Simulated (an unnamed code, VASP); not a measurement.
## Cd: VASP beside the unnamed code

Contents of INCAR:

```
SYSTEM = Cd
ALGO = Normal
EDIFF = 1E-6
ENCUT = 630
GGA = PE
GGA_COMPAT = .FALSE.
ISIF = 2
ISMEAR = -1
LASPH = .TRUE.
LCHARG = .FALSE.
LREAL = .FALSE.
LWAVE = .FALSE.
NBANDS = 27
NELM = 120
PREC = Accurate
SIGMA = 0.1
```

KPOINTS

```
k-points
0
G
  14 14 14
  0 0 0
```

File POSCAR:

```
Cd
1.0
   -2.5395745371      2.5395745371      1.3030474476
    2.5395745371     -2.5395745371      1.3030474476
    2.5395745371      2.5395745371     -1.3030474476
Cd
2
Direct
   -0.3750000000     -0.1250000000     -0.2500000000
    0.3750000000      0.1250000000      0.2500000000
```

Input for the unnamed code:

```yaml
crystal:
  lattice:
    - [-2.5395745371, 2.5395745371, 1.3030474476]
    - [2.5395745371, -2.5395745371, 1.3030474476]
    - [2.5395745371, 2.5395745371, -1.3030474476]
  atoms:
    - { symbol: Cd, position: [-0.375, -0.125, -0.25] }
    - { symbol: Cd, position: [0.375, 0.125, 0.25] }
kpoints:
  mp_grid: { grid: [14, 14, 14] }
scf:
  occupations: { method: fermi_dirac, width: 0.1 }
hamiltonian:
  xc: pbe
  pseudopotentials: { kind: paw }
output:
  forces: true
  stress: true
  eigenvalues: true
  populations: true
```

Change from the starting cell: volume scaled by 0.65, PAW files.

Alike in both runs: task single point; functional PBE; k mesh 14 × 14 × 14; occupations fermi-dirac, width 0.1 eV; no spin polarisation.

```csv
,VASP,unnamed code
version,VASP 6.6.1,unnamed code
potentials or method,"VASP PAW PBE potentials, release 64 (Cd_sv_GW)","PAW with the unnamed code's default frozen-core files, scalar-relativistic"
plane-wave cutoff (eV),630,420
valence electrons in the cell,40,40
```

```csv
,VASP,unnamed code,unnamed code less VASP
pressure (GPa),46.0,46.3,+0.31
"traceless stress, the component that is largest in VASP (GPa)",0.21,0.19,-0.016
```

Both programs put the cell under a high pressure, so it lies far from rest at this level. With one functional, cell and mesh, what is left measures potentials, basis and numerics.

How long it took:

- unnamed code: 8.9 s of wall time on 1 thread of an Intel Xeon Platinum 8488C (Sapphire Rapids), started by `dft run input.yaml --threads 1 --pin off --max-ram 2048MiB --backend cpu --events-out ev --progress --plain --runs-dir out`.

Each run was timed once on a shared host, so it is rough. A time includes anything else that the run computed. The unnamed code was a development build. These times show the scale of the cost.
